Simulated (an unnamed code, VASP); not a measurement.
# Br in VASP and in the unnamed code

INCAR

```
SYSTEM = Br
PREC = Accurate
ENCUT = 600
EDIFF = 1E-6
ISMEAR = -1
SIGMA = 0.05
LREAL = .FALSE.
LASPH = .TRUE.
NELM = 80
ALGO = Normal
ISIF = 3
LWAVE = .FALSE.
LCHARG = .FALSE.
GGA = PS
IVDW = 13
IBRION = 2
NSW = 60
EDIFFG = -0.01
```

Contents of KPOINTS:

```
Automatic mesh
0
G
  7 7 3
  0 0 0
```

POSCAR

```
Br
1.0
    3.3632500000     -2.3225500000      0.0000000000
    3.3632500000      2.3225500000      0.0000000000
    0.0000000000      0.0000000000      8.7023000000
Br
4
Direct
    0.3651000000      0.6349000000      0.3901000000
    0.1349000000      0.8651000000      0.8901000000
    0.6349000000      0.3651000000      0.6099000000
    0.8651000000      0.1349000000      0.1099000000
```

File input.yaml:

```yaml
crystal:
  lattice:
    - [3.36325, -2.32255, 0.0]
    - [3.36325, 2.32255, 0.0]
    - [0.0, 0.0, 8.7023]
  atoms:
    - { symbol: Br, position: [0.3651, 0.6349, 0.3901] }
    - { symbol: Br, position: [0.1349, 0.8651, 0.8901] }
    - { symbol: Br, position: [0.6349, 0.3651, 0.6099] }
    - { symbol: Br, position: [0.8651, 0.1349, 0.1099] }
hamiltonian:
  xc: pbesol
  pseudopotentials: { kind: paw }
  dispersion: d4
kpoints:
  mp_grid: { grid: [7, 7, 3] }
scf:
  occupations: { method: fermi_dirac, width: 0.05 }
output:
  forces: true
  stress: true
relax:
  f_tol: 0.01
  max_steps: 40
  cell: { stress_tol: 0.05 }
```

Alike in both runs: task relaxation of cell and atoms; functional PBEsol; dispersion D4; k mesh 7 × 7 × 3; occupations fermi-dirac, width 0.05 eV; no spin polarisation.

```csv
,VASP,unnamed code
version,VASP 6.6.1,unnamed code
potentials or method,"VASP PAW PBE potentials, release 64 (Br)",unnamed-code PAW
plane-wave cutoff (eV),600,420
valence electrons in the cell,28,28
```

The unnamed code gave:

| Quantity | Value |
| --- | --- |
| relaxed volume (Å³/atom) | 28.43 |
| relaxed cell length with the largest relative difference (Å) | 3.920 |

Q: Which values does VASP return?

A: Relaxed volume (Å³/atom): 28.49; relaxed cell length with the largest relative difference (Å): 3.927.

VASP's potentials were made for PBE, not for PBEsol.

Noted on VASP's run: the volume moved by over 15 %. Noted on the unnamed code's run: the volume moved by over 15 %; odd divisions of the mesh miss points on the zone boundary, where band edges often lie, so the gap on the mesh can be too wide; the plane-wave basis is chosen anew once the cell has moved, so the energies of steps on either side of that aren't comparable.

Run times:

|  | VASP | unnamed code |
| --- | --- | --- |
| wall time | not given | 26 s |
| run on | 1 core | 2 threads |
| processor | Intel Xeon Platinum 8488C (Sapphire Rapids) | Intel Xeon Platinum 8259CL (Skylake/Cascade Lake) |
| launch command | `mpirun -np 1 vasp_std > vasp.out` | `dft run input.yaml --threads 2 --pin off --max-ram 5632MiB --backend cpu --events-out ev --progress --plain --runs-dir out` |

Each time is that of a single run on a shared host, so it is rough. The unnamed code's time covers its whole relaxation, of 10 steps. The unnamed code was a development build.
